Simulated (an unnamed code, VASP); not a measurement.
**HPbNO4: VASP beside the unnamed code**

INCAR

```
SYSTEM = HPbNO4
ALGO = Normal
EDIFF = 1E-7
ENCUT = 520
GGA = PE
ISIF = 2
ISMEAR = -1
LASPH = .TRUE.
LCHARG = .FALSE.
LREAL = .FALSE.
LWAVE = .FALSE.
NBANDS = 31
NELM = 80
PREC = Accurate
SIGMA = 0.05
```

The input KPOINTS:

```
k-points
0
G
  5 5 4
  0 0 0
```

File POSCAR:

```
HPbNO4
1.0
    4.2270402807      0.1119062466      0.1692837411
    1.9286891115      3.9170910822      0.1265123421
    1.7725115981      1.2608855398      6.4148642763
H Pb N O
1 1 1 4
Direct
    0.8914500000      0.6820200000      0.6279600000
    0.1442600000      0.9287200000      0.8835200000
    0.2567000000      0.2886100000      0.3017100000
    0.8310800000      0.6505600000      0.7840500000
    0.3869400000      0.2238000000      0.1129500000
    0.3110400000      0.0357600000      0.4585600000
    0.0772600000      0.6063300000      0.3227500000
```

input.yaml

```yaml
crystal:
  lattice:
    - [4.2270402807, 0.1119062466, 0.1692837411]
    - [1.9286891115, 3.9170910822, 0.1265123421]
    - [1.7725115981, 1.2608855398, 6.4148642763]
  atoms:
    - { symbol: H, position: [0.89145, 0.68202, 0.62796] }
    - { symbol: Pb, position: [0.14426, 0.92872, 0.88352] }
    - { symbol: "N", position: [0.2567, 0.28861, 0.30171] }
    - { symbol: O, position: [0.83108, 0.65056, 0.78405] }
    - { symbol: O, position: [0.38694, 0.2238, 0.11295] }
    - { symbol: O, position: [0.31104, 0.03576, 0.45856] }
    - { symbol: O, position: [0.07726, 0.60633, 0.32275] }
kpoints:
  mp_grid: { grid: [5, 5, 4] }
scf:
  occupations: { method: fermi_dirac, width: 0.05 }
hamiltonian:
  xc: pbe
  pseudopotentials: { kind: all_electron, lapw: { basis_error: 0.003 } }
output:
  forces: true
  stress: true
  eigenvalues: true
```

Change from the starting cell: volume scaled by 1.02.

Alike in both runs: task single point; functional PBE; k mesh 5 × 5 × 4; occupations fermi-dirac, width 0.05 eV; no spin polarisation.

|  | VASP | unnamed code |
| --- | --- | --- |
| version | VASP 6.6.1 | unnamed code |
| potentials or method | VASP PAW PBE potentials, release 64 (H, Pb_d, N, O), cutoff 520 eV | all-electron LAPW, scalar-relativistic |

```csv
,VASP,unnamed code,unnamed code less VASP
gap on the k mesh at the Fermi level (eV),2.83,2.86,+0.030
least direct gap on the mesh (eV),2.83,2.86,+0.031
pressure (GPa),-1.3,-1.9,-0.63
"traceless stress, the component that is largest in VASP (GPa)",0.37,1.22,+0.851
rms of the force components (eV/Å),0.068,0.220,+0.1514
```

Atom by atom the forces differ by 0.162 eV/Å (rms over components). One of these differences is far larger than is usual between the two programs; its cause wasn't traced. The unnamed code ran all-electron here, and VASP with PAW potentials.

Spin-orbit coupling is off throughout. Noted on VASP's run: the standard files for N, O and F lose accuracy on very short bonds.

How long it took:

|  | VASP | unnamed code |
| --- | --- | --- |
| wall time | not given | 57 s |
| run on | 1 core | 8 threads |
| processor | AMD EPYC 7R13 (Zen 3) | Intel Xeon Platinum 8488C (Sapphire Rapids) |
| launch command | `mpirun -np 1 vasp_std > vasp.out` | `dft run input.yaml --threads 8 --pin off --max-ram 24576MiB --backend cpu --events-out ev --progress --plain --runs-dir out` |

Each run was timed once on a host shared with other jobs, which can slow it. A run may also have computed things that aren't shown. The unnamed code was a development build.
